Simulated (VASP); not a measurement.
# Ga16Sb16H (a cell with a defect) in VASP: notebook, part 2 of 2

VASP 6.6.1. Earlier steps stand in the parts before.

**3. Single point, PBE**

Contents of INCAR:

```
SYSTEM = Ga16Sb16H
  PREC = Accurate
  ENCUT = 400
  EDIFF = 1E-6
  ISMEAR = -1
  SIGMA = 0.01
  LREAL = Auto
  LASPH = .True.
  NELM = 120
  ALGO = Normal
  ISIF = 2
  LWAVE = .False.
  LCHARG = .False.
  GGA = PE
  NELECT = 288.0
  NBANDS = 166
  GGA_COMPAT = .False.
```

Contents of KPOINTS:

```
regular mesh
0
Gamma
  1 1 1
  0 0 0
```

Contents of POSCAR:

```
Ga16Sb16H
1.0
   -6.1326088200      6.1326088200     -6.1326088200
    6.1326088200      6.1326088200      6.1326088200
    6.1326088200     -6.1326088200     -6.1326088200
Ga Sb H
16 16 1
Direct
   -0.0181263803      0.0033004714     -0.0081028322
   -0.0181352673      0.2395888183      0.7310533138
    0.0064541048      0.5028480685      0.5122748071
   -0.0201153381      0.7424856425      0.2422149437
    0.2331415621      0.0051747961      0.7490735403
    0.2670035784      0.2398211011      0.4875591429
    0.2330005944      0.5040169022      0.2408386126
    0.2717890622      0.7691072655      0.0226779506
    0.4979257751     -0.0061913292      0.5168130062
    0.4821195329      0.2434008175      0.2337846000
    0.4828763886      0.5026803585     -0.0097071249
    0.4819389410      0.7377546217      0.7394850435
    0.7643073507      0.0173089468      0.2697442554
    0.7358472768      0.2422167374     -0.0009535909
    0.7753987968      0.5224429104      0.7769684387
    0.7337272166      0.7178266427      0.4857909721
    0.0027896774      0.0006047997      0.2493623913
   -0.0143320734      0.2548939686     -0.0093536049
    0.0263957811      0.5167600923      0.7759673965
   -0.0030580786      0.7464290703      0.5026233680
    0.2303909383     -0.0034106203     -0.0015680928
    0.2408996796      0.2544700055      0.7368716370
    0.2446946388      0.4845709366      0.4909058426
    0.2429872088      0.7639505694      0.2644837699
    0.4804367255     -0.0072847464      0.7593776379
    0.5765456601      0.2594205087      0.5131301527
    0.4739346802      0.4879099724      0.2350487439
    0.5196610600      0.7710676873      0.0155623003
    0.7385318602     -0.0247190885      0.4990606102
    0.7508598926      0.2616374282      0.2642071340
    0.7309110415      0.4927998978      0.0003449592
    0.7374615980      0.7483982975      0.7503009951
    0.7359141325      0.2480255214      0.5022050306
```

Potentials or basis: VASP PAW PBE potentials, release 64 (Ga_d, Sb, H).

Launch:

```bash
$ cat potpaw_PBE.64/Ga_d/POTCAR potpaw_PBE.64/Sb/POTCAR potpaw_PBE.64/H/POTCAR > POTCAR
$ mpirun -np 1 vasp_gam > vasp.out
```

OUTCAR:

```text
SYSTEM = Ga16Sb16H
   PREC = Accurate
   ENCUT = 400
   EDIFF = 1E-6
   ISMEAR = -1
   LREAL = Auto
   LASPH = .True.
   NELM = 120
   ISIF = 2
   GGA = PE
   NELECT = 288.0

 ion  position               nearest neighbor table
   1  0.982  0.003  0.992-  32 2.63  21 2.64  18 2.66  17 2.68
   2  0.982  0.240  0.731-  29 2.63  19 2.67  22 2.68  18 2.69
   3  0.006  0.503  0.512-  30 2.64  20 2.66  23 2.68  19 2.69
   4  0.980  0.742  0.242-  31 2.62  17 2.64  24 2.65  20 2.70
   5  0.233  0.005  0.749-  20 2.63  25 2.64  22 2.67  21 2.69
   6  0.267  0.240  0.488-  17 2.64  23 2.68  22 2.71  26 3.14
[... 422 lines left out ...]
  Total       15.4324814     13.7451208     10.1994555      6.1040255     -3.4684218     -1.7997223
  in kB       26.8009731     23.8706016     17.7129864     10.6006168     -6.0234694     -3.1255056
  external PRESSURE =      22.7948537 kB  Pullay stress =       0.0000000 kB

 VOLUME and BASIS-vectors are now :
 -----------------------------------------------------------------------------
  energy-cutoff  :      400.00
  volume of cell :      922.56
      direct lattice vectors                 reciprocal lattice vectors
    -6.132608820  6.132608820 -6.132608820     0.000000000  0.081531370 -0.081531370
     6.132608820  6.132608820  6.132608820     0.081531370  0.081531370  0.000000000
     6.132608820 -6.132608820 -6.132608820     0.081531370  0.000000000 -0.081531370

 POSITION                                       TOTAL-FORCE (eV/Angst)
 -----------------------------------------------------------------------------------
      0.08171     -0.04123    -12.08412         0.008326     -0.007946     -0.004710
     -0.06882      3.00743     -9.03535        -0.008929     -0.011782     -0.015211
      6.18577     -0.01823     -0.09739        -0.004390     -0.011971      0.028540
      0.02953      9.07721     -2.94128         0.013265     -0.006998     -0.018464
      3.19574     -3.13227     -5.99181         0.003278     -0.015058     -0.021542
      2.82331      0.11815     -3.15671        -0.017223     -0.001049     -0.035622
[... 25 lines left out ...]
      4.66837      4.51090     -4.53423         0.007442      0.003822     -0.003107
      0.08780      2.95429     -6.07186        -0.063709      0.040958     -0.063058
 -----------------------------------------------------------------------------------
    total drift:                                0.012472     -0.007800     -0.012346

  FREE ENERGIE OF THE ION-ELECTRON SYSTEM (eV)
  ---------------------------------------------------
  free  energy   TOTEN  =      -120.0499802746 eV

  energy  without entropy=     -120.0479972989  energy(sigma->0) =     -120.04898879
```

It took 4.9 min on 1 thread of Intel Xeon Platinum 8488C (Sapphire Rapids), shared host; peak memory 0.67 GiB.

What came out:

```
Free energy   : -120.0500 eV
Largest force : 0.099 eV/Å
```

Forces in eV/Å, atoms in the order of the input:
```
Ga   0.008 -0.008 -0.005
Ga  -0.009 -0.012 -0.015
Ga  -0.004 -0.012  0.029
Ga   0.013 -0.007 -0.018
Ga   0.003 -0.015 -0.022
Ga  -0.017 -0.001 -0.036
Ga   0.004 -0.018  0.003
Ga  -0.016 -0.043  0.020
Ga  -0.018 -0.012  0.010
Ga   0.016 -0.024 -0.009
Ga   0.004 -0.006 -0.008
Ga   0.000 -0.023 -0.029
Ga  -0.006 -0.008  0.025
Ga  -0.024  0.000  0.052
Ga  -0.004  0.023  0.014
Ga   0.012 -0.008  0.021
Sb   0.000 -0.006  0.000
Sb  -0.011  0.023 -0.019
Sb   0.014  0.014 -0.017
Sb   0.001  0.003  0.004
Sb   0.007  0.000  0.005
Sb   0.000  0.007  0.007
Sb   0.005  0.012 -0.006
Sb   0.006  0.001  0.008
Sb   0.012  0.001  0.016
Sb   0.043 -0.022  0.064
Sb  -0.002  0.004  0.003
Sb   0.004  0.047 -0.024
Sb   0.015  0.011 -0.002
Sb   0.002  0.033 -0.012
Sb  -0.002  0.002  0.007
Sb   0.007  0.004 -0.003
H   -0.064  0.041 -0.063
```

Caveat: the k points lie up to 0.72 Å⁻¹ apart; the cell carries a net charge on a neutralising background, which shifts energy and pressure; the cell is charged against a uniform background, so pressure and absolute levels hang on convention; spin-orbit coupling is left out, which moves the levels of the heavy elements.

**4. Single point, PBE**

Contents of INCAR:

```
  PREC = Accurate
  ENCUT = 400
  EDIFF = 1E-6
  ISMEAR = -1
  SIGMA = 0.01
  LREAL = Auto
  LASPH = True
  NELM = 120
  ALGO = Normal
  ISIF = 2
  LWAVE = False
  LCHARG = False
  GGA = PE
  NBANDS = 166
  NELECT = 288.0
  GGA_COMPAT = False
```

Contents of KPOINTS:

```
Automatic mesh
0
Gamma
  1 1 1
```

Contents of POSCAR:

```
Ga16Sb16H
1.0
   -6.1326088200      6.1326088200     -6.1326088200
    6.1326088200      6.1326088200      6.1326088200
    6.1326088200     -6.1326088200     -6.1326088200
Ga Sb H
16 16 1
Direct
   -0.0066279297      0.0009280716     -0.0122942784
   -0.0212745511      0.2395337846      0.7439748130
    0.0174534204      0.5260052605      0.5384935836
   -0.0118892305      0.7378619170      0.2421996158
    0.2433060780      0.0057452711      0.7439461139
    0.2279588575      0.2370735755      0.4872851160
    0.2362109736      0.5047351121      0.2440176023
    0.2653048723      0.7659953762      0.0286700171
    0.5152662746      0.0224067773      0.5253014817
    0.4758767575      0.2455916469      0.2445801687
    0.4878136023      0.5025767321     -0.0103501629
    0.4869136590      0.7397794533      0.7352174470
    0.7539638734     -0.0065100353      0.2519242700
    0.7375595171      0.2385976414      0.0311784113
    0.7494783435      0.5002334390      0.7632617109
    0.7307890706      0.7201226476      0.4870819398
   -0.0062316057     -0.0133081210      0.2313207220
   -0.0146553453      0.2542294064      0.0022856504
    0.0155196594      0.5151187843      0.7875204732
   -0.0011980220      0.7537840152      0.4988357467
    0.2459397043     -0.0026549875     -0.0092596808
    0.2363409346      0.2543787719      0.7441958445
    0.2382161561      0.4928683027      0.4889485190
    0.2642306965      0.7744064784      0.2807029684
    0.4999453887      0.0018708188      0.7642203567
    0.4971948464      0.2623460989      0.5102450836
    0.4789172253      0.4887213726      0.2304826610
    0.5054992241      0.7605141852     -0.0032558737
    0.7443603748     -0.0199036012      0.4974995291
    0.7537190347      0.2623678678      0.3396814571
    0.7395490456      0.4837624716      0.0066961714
    0.7464249122      0.7445425975      0.7484257736
    0.7450395312      0.2468565246      0.4980934851
```

Launch:

```bash
$ cat potpaw_PBE.64/Ga_d/POTCAR potpaw_PBE.64/Sb/POTCAR potpaw_PBE.64/H/POTCAR > POTCAR
$ mpirun -np 1 vasp_gam > vasp.out
```

Run time: 4.5 min. Hardware: 1 thread of Intel Xeon Platinum 8488C (Sapphire Rapids), shared host; peak memory 0.67 GiB.

The run converged. Its results:

```yaml
Free_energy: -120.0638 eV
Largest_force: 0.073 eV/Å
```

Forces in eV/Å, atoms in the order of the input:
```
Ga  -0.007  0.007 -0.006
Ga   0.000  0.008 -0.011
Ga  -0.012  0.006 -0.002
Ga  -0.008  0.011 -0.015
Ga  -0.003  0.004 -0.007
Ga  -0.002  0.010 -0.008
Ga  -0.005  0.001  0.001
Ga  -0.002  0.013  0.001
Ga  -0.011  0.000 -0.003
Ga   0.002  0.011 -0.009
Ga  -0.005  0.005 -0.005
Ga  -0.006  0.011 -0.012
Ga  -0.004  0.008 -0.003
Ga   0.008 -0.002 -0.010
Ga  -0.002  0.003  0.000
Ga   0.001  0.013 -0.005
Sb  -0.004 -0.009  0.006
Sb   0.009 -0.005  0.006
Sb   0.001 -0.004  0.007
Sb   0.003 -0.011  0.010
Sb  -0.010 -0.018 -0.002
Sb   0.007 -0.006  0.021
Sb   0.009 -0.004  0.003
Sb   0.015 -0.005 -0.004
Sb   0.009 -0.004  0.008
Sb   0.003 -0.004  0.011
Sb   0.004  0.001  0.005
Sb   0.004 -0.002  0.013
Sb  -0.001 -0.006  0.002
Sb  -0.030  0.035  0.036
Sb  -0.006 -0.008  0.008
Sb   0.006 -0.008 -0.001
H    0.039 -0.050 -0.037
```

Levels at points of the mesh, in eV from the Fermi level:
```tsv
k point	band 142	band 143	band 144	band 145	band 146	band 147
(0.00, 0.00, 0.00)	-0.70	-0.19	-0.05	0.05	0.36	0.83
```

Caveat: the k points lie up to 0.72 Å⁻¹ apart; the cell carries a net charge on a neutralising background, which shifts energy and pressure; the cell is charged against a uniform background, so pressure and absolute levels hang on convention; spin-orbit coupling is left out, which moves the levels of the heavy elements.
